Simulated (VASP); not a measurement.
# LiSnAs: single point with PBE

Crystal: LiSnAs.

```
Sn As Li
1.0
     0.00668    3.14879    3.20173
     3.17713    0.01231    3.19609
     3.17740    3.14343    0.01204
Sn As Li
1 1 1
Direct
  0.93542 0.95790 0.07874
  0.78438 0.76427 0.73671
  0.42387 0.43270 0.61924
```

| Quantity | Value |
| --- | --- |
| Program | VASP 6.6.1 |
| Task | single point |
| Functional | PBE |
| Potentials or basis | VASP PAW PBE potentials, release 64 (Sn_d, As, Li_sv) |
| Cutoff | 520 eV |
| k mesh | 5 × 5 × 5, shifted |
| Occupations | fermi-dirac, width 0.1 eV |
| Spin | no spin polarisation |

```yaml
Largest_force: 2.344 eV/Å
Band_gap_on_the_k_mesh: zero (bands 11 and 12 overlap by 1.10 eV)
```

Forces in eV/Å, atoms in the order of the input:
```
Sn  -0.775 -0.824  1.558
As   0.941  0.615 -2.057
Li  -0.166  0.209  0.499
```

Levels at points of the mesh, in eV from the Fermi level:
```
           k point  band 7  band 8  band 9  band 10  band 11  band 12  band 13  band 14  band 15  band 16
(0.50, 0.50, 0.50)  -11.88   -8.60   -3.30    -2.59    -1.59     0.57     2.60     4.23     5.50     6.30
```

Run time: 36 s on 1 thread of Intel(R) Xeon(R) 6975P-C (Granite Rapids), with other jobs on the host, peak memory 0.25 GiB.

Caveat: spin-orbit coupling is left out, which moves the levels of the heavy elements; forces of over 1 eV/Å act on the atoms, so gaps and moduli don't describe the material at rest.
